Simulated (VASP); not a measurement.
# BN (P6_3/mmc) in VASP: relaxation of cell and atoms with pbe exchange, lyp correlation

Aim: the relaxation of cell and atoms of BN with pbe exchange, lyp correlation.

All numbers are computed with VASP 6.6.1; they aren't measurements. Logs are shortened: lines on timing, memory, paths and dates and some standing lists are left out, and cuts for length are marked.

## 1. The cell of the first run

The structure is hexagonal, space group P6_3/mmc (No. 194). Conventional cell: a = 2.498 Å, b = 2.498 Å, c = 6.636 Å, α = 90.00°, β = 90.00°, γ = 120.00°. B (site symmetry -6m2) has 3 N at 1.44 Å within 1.9 Å. Within 1.9 Å of N (site symmetry -6m2) lie 3 B at 1.44 Å.

## 2. Relaxation of cell and atoms, pbe exchange, lyp correlation, target pressure -2 GPa, at which the enthalpy is minimised

The input, INCAR:

```
SYSTEM = BN
PREC = Accurate
ENCUT = 600
EDIFF = 1E-7
ISMEAR = 0
SIGMA = 0.01
LREAL = .False.
LASPH = .True.
NELM = 120
ALGO = Normal
ISIF = 3
LWAVE = .False.
LCHARG = .False.
GGA = LIBXC
LIBXC1 = GGA_X_PBE
LIBXC2 = GGA_C_LYP
IBRION = 2
NSW = 60
EDIFFG = -0.1
PSTRESS = -20.0
GGA_COMPAT = .False.
NELMIN = 4
```

The input, KPOINTS:

```
Automatic mesh
0
Gamma
  5 5 2
  0 0 0
```

The input, POSCAR:

```
BN
1.0
    2.4982400000      0.0000000000      0.0000000000
   -1.2491200000      2.1635390000      0.0000000000
    0.0000000000      0.0000000000      6.6357000000
B N
2 2
Direct
    0.3333333333      0.6666666667      0.2500000000
    0.6666666667      0.3333333333      0.7500000000
    0.3333333333      0.6666666667      0.7500000000
    0.6666666667      0.3333333333      0.2500000000
```

Potentials or basis: VASP PAW PBE potentials, release 64 (B, N).

Started as:

```bash
$ cat potpaw_PBE.64/B/POTCAR potpaw_PBE.64/N/POTCAR > POTCAR
$ mpirun -np 1 vasp_std > vasp.out
```

OUTCAR:

```text
SYSTEM = BN
   PREC = Accurate
   ENCUT = 600
   EDIFF = 1E-7
   ISMEAR = 0
   LREAL = .False.
   LASPH = .True.
   NELM = 120
   ISIF = 3
   GGA = LIBXC
   IBRION = 2
   NSW = 60
   EDIFFG = -0.1
   PSTRESS = -20.0
   NELMIN = 4

 ion  position               nearest neighbor table
   1  0.333  0.667  0.250-   4 1.44   4 1.44   4 1.44
   2  0.667  0.333  0.750-   3 1.44   3 1.44   3 1.44
   3  0.333  0.667  0.750-   2 1.44   2 1.44   2 1.44
   4  0.667  0.333  0.250-   1 1.44   1 1.44   1 1.44

  LATTYP: Found a hexagonal cell.
 ALAT       =     2.4982400000
 C/A-ratio  =     2.6561499296

  Lattice vectors:

 A1 = (   2.4982400000,   0.0000000000,   0.0000000000)
 A2 = (  -1.2491200000,   2.1635390000,   0.0000000000)
 A3 = (   0.0000000000,   0.0000000000,   6.6357000000)

Analysis of symmetry for initial positions (statically):
=====================================================================
 Subroutine PRICEL returns:
 Original cell was already a primitive cell.

 Routine SETGRP: Setting up the symmetry group for a
 hexagonal supercell.

 Subroutine GETGRP returns: Found 24 space group operations
 (whereof 12 operations were pure point group operations)
 out of a pool of 24 trial point group operations.

The static configuration has the point symmetry D_3d.
 The point group associated with its full space group is D_6h.

Analysis of symmetry for dynamics (positions and initial velocities):
=====================================================================
 Subroutine PRICEL returns:
 Original cell was already a primitive cell.

 Routine SETGRP: Setting up the symmetry group for a
 hexagonal supercell.

 Subroutine GETGRP returns: Found 24 space group operations
 (whereof 12 operations were pure point group operations)
 out of a pool of 24 trial point group operations.

The dynamic configuration has the point symmetry D_3d.
 The point group associated with its full space group is D_6h.

 Subroutine INISYM returns: Found 24 space group operations
 (whereof 12 operations are pure point group operations),
 and found     1 'primitive' translations

----------------------------------------------------------------------------------------

                                     Primitive cell

  volume of cell :      35.8662

  direct lattice vectors                    reciprocal lattice vectors
     2.498240000  0.000000000  0.000000000     0.400281798  0.231102837  0.000000000
    -1.249120000  2.163539000  0.000000000     0.000000000  0.462205673  0.000000000
     0.000000000  0.000000000  6.635700000     0.000000000  0.000000000  0.150700002

[... 84 lines left out ...]
   NUPDOWN=      -1.0000    fix difference up-down
   EMIN   =  10.00;   EMAX   =-10.00  energy-range for DOS
   EFERMI =   0.00;   METHOD = LEGACY
   ISMEAR =     0;   SIGMA  =   0.01  broadening in eV -4-tet -1-fermi 0-gaus
   EFERMI_NEDOS =   21; number of points for ismear=-14 and -15
   IALGO  =     38    algorithm
   IMIX   =      4    mixing-type and parameters
     AMIX     =   0.40;   BMIX     =  1.00
     AMIX_MAG =   1.60;   BMIX_MAG =  1.00
  volume/ion in A,a.u.               =       8.97        60.51
  Fermi-wavevector in a.u.,A,eV,Ry     =   1.250891  2.363842 21.289435  1.564729
  Thomas-Fermi vector in A             =   2.384864
   LORBIT       =      0    0 simple, 1 ext, 2 COOP (PROOUT), +10 PAW based schemes
   GGA     = LIBXC    functional components
   LHFCALC =     F    Hartree Fock is set to
   AEXX    =    0.0000 exact exchange contribution
   IVDW    =     0    specifies the selected vdW correction
   LEPSILON=     F    determine dielectric tensor
   LRPA    =     F    only Hartree local field effects (RPA)
 conjugate gradient relaxation of ions
 non-spin polarized calculation
 Gauss-broadening in eV      SIGMA  =   0.01
  energy-cutoff  :      600.00
  volume of cell :       35.87
 maximum number of plane-waves:      1206
 NGX is ok and might be reduce to    20

--------------------------------------- Ionic step        1  -------------------------------------------

 number of electron      15.9999998 magnetization

 Free energy of the ion-electron system (eV)
  ---------------------------------------------------
  ext. energy  EPLUGINS =         0.00000000
  ---------------------------------------------------
  free energy    TOTEN  =       -33.97508062 eV

  energy without entropy =      -33.97508062  energy(sigma->0) =      -33.97508062

------------------------ aborting loop because EDIFF is reached ----------------------------------------

  FORCE on cell =-STRESS in cart. coord.  units (eV):
  Direction    XX          YY          ZZ          XY          YZ          ZX
  --------------------------------------------------------------------------------------
  -------------------------------------------------------------------------------------
  Total        1.7889371      1.7889366      0.9580241      0.0000000      0.0000000      0.0000000
  in kB       79.9134769     79.9134543     42.7958245      0.0000000      0.0000000      0.0000000
  external PRESSURE =      87.5409186 kB  Pullay stress =     -20.0000000 kB
[... 147 lines left out ...]
--------------------------------------- Ionic step        5  -------------------------------------------

 number of electron      15.9999999 magnetization

 E-fermi :   1.9123     XC(G=0):  -9.1071

 val. band max:        1.8132705465   @ k =   0.4000   0.2000   0.0000
 cond. band min:       6.5633526069   @ k =   0.4000   0.2000   0.0000
 fundamental gap:      4.7500820605
 Fermi energy:         1.9123335337

 k-point     1 :       0.0000    0.0000    0.0000
  band No.  band energies     occupation
      1     -15.5285      2.00000
      2     -15.3616      2.00000
      3      -3.8078      2.00000
      4      -2.3105      2.00000
      5       0.5206      2.00000
      6       0.5206      2.00000
      7       0.5382      2.00000
      8       0.5382      2.00000
      9       6.7580      0.00000
     10      11.2767      0.00000
     11      13.3700      0.00000
     12      13.3700      0.00000
[... 252 lines left out ...]
--------------------------------------- Ionic step        8  -------------------------------------------

 number of electron      16.0000003 magnetization

 Free energy of the ion-electron system (eV)
  ---------------------------------------------------
  ext. energy  EPLUGINS =         0.00000000
  ---------------------------------------------------
  free energy    TOTEN  =       -34.04727373 eV

  energy without entropy =      -34.04727373  energy(sigma->0) =      -34.04727373

 E-fermi :   0.8548     XC(G=0):  -8.4303

 val. band max:        0.7914522021   @ k =   0.4000   0.2000   0.0000
 cond. band min:       5.2405143740   @ k =   0.0000   0.0000   0.0000
 fundamental gap:      4.4490621719
 Fermi energy:         0.8548026845

 k-point     1 :       0.0000    0.0000    0.0000
  band No.  band energies     occupation
      1     -16.3968      2.00000
      2     -16.3421      2.00000
      3      -4.3940      2.00000
      4      -3.6420      2.00000
      5      -0.3894      2.00000
      6      -0.3894      2.00000
      7      -0.3853      2.00000
      8      -0.3853      2.00000
      9       5.2405      0.00000
     10       8.8039      0.00000
     11      11.3002      0.00000
     12      12.4993      0.00000
[... 168 lines left out ...]
  energy  without entropy=      -34.0472737330  energy(sigma->0) =      -34.04727373

  enthalpy is  TOTEN    =       -34.6074157362 eV   P V=       -0.5601420033

 reached required accuracy - stopping structural energy minimisation
```

OSZICAR:

```text
N       E                     dE             d eps       ncg     rms          rms(c)
DAV:   1     0.755539517430E+02    0.75554E+02   -0.92774E+03   240   0.140E+03
DAV:   2    -0.324158619292E+02   -0.10797E+03   -0.98631E+02   320   0.301E+02
DAV:   3    -0.380673666085E+02   -0.56515E+01   -0.55724E+01   300   0.705E+01
[... 84 lines left out ...]
DAV:   7    -0.340472775128E+02    0.49609E-04   -0.12820E-04   276   0.106E-01    0.146E-02
DAV:   8    -0.340472742189E+02    0.32939E-05   -0.28666E-05   280   0.419E-02    0.726E-03
DAV:   9    -0.340472738468E+02    0.37210E-06   -0.11950E-06   292   0.108E-02    0.397E-03
DAV:  10    -0.340472737345E+02    0.11228E-06   -0.63780E-07   264   0.627E-03    0.499E-04
DAV:  11    -0.340472737330E+02    0.15825E-08   -0.65717E-09   156   0.959E-04
   8 F= -.34607416E+02 E0= -.34607416E+02  d E =-.154974E+00
```

It took 86 s on 1 thread of Intel Xeon 8259CL, shared host; peak memory 0.15 GiB.

Results:

- Free energy: -34.0473 eV
- Relaxed volume: 11.22 Å³/atom
- Relaxed cell: a = 2.524 Å, b = 2.524 Å, c = 8.133 Å, α = 90.00°, β = 90.00°, γ = 120.00°
- Space group after relaxing (to 0.1 Å): P6_3/mmc (No. 194)
- Energy change on relaxing (the run minimises the enthalpy): -18.0 meV/atom
- Ionic steps: 8
- Pressure after relaxing: -1.9 GPa
- Band gap on the k mesh: 4.45 eV (least direct gap 4.95 eV)

Stress tensor (GPa, compression positive):
```
-2.29  0.00  0.00
 0.00 -2.29  0.00
 0.00  0.00 -1.23
```

The path:
| step | energy change (eV) | largest force (eV/Å) | pressure (GPa) | volume (Å³) |
| --- | --- | --- | --- | --- |
| 1 | 0.0000 | 0.0000 | 6.75 | 35.87 |
| 2 | 0.0571 | 0.0000 | -10.96 | 38.47 |
| 3 | -0.0161 | 0.0000 | -1.35 | 36.95 |
| 4 | -0.0307 | 0.0000 | -1.47 | 37.59 |
| 5 | -0.0607 | 0.0000 | -1.63 | 39.52 |
| 6 | -0.0789 | 0.0000 | -1.77 | 43.37 |
| 7 | 0.0904 | 0.0000 | -3.90 | 51.04 |
| 8 | -0.0722 | 0.0000 | -1.93 | 44.87 |

Final structure:
```cif
data_structure
_symmetry_space_group_name_H-M 'P 1'
_symmetry_Int_Tables_number 1
_cell_length_a 2.5240
_cell_length_b 2.5240
_cell_length_c 8.1330
_cell_angle_alpha 90.000
_cell_angle_beta 90.000
_cell_angle_gamma 120.000
_cell_volume 44.87
loop_
_atom_site_label
_atom_site_type_symbol
_atom_site_fract_x
_atom_site_fract_y
_atom_site_fract_z
_atom_site_occupancy
B1 B 0.33333 0.66667 0.25000 1
B2 B 0.66667 0.33333 0.75000 1
N1 N 0.33333 0.66667 0.75000 1
N2 N 0.66667 0.33333 0.25000 1
```

Caveat: the k points lie up to 0.57 Å⁻¹ apart in the final cell; the cell is relaxed towards a set pressure, so the run minimises the enthalpy, not the energy; the volume moved by over 15 % at a fixed basis, so the end points are rough; the PAW data sets were made with another functional, which shifts forces and pressure a little. A k mesh can miss the band edges.
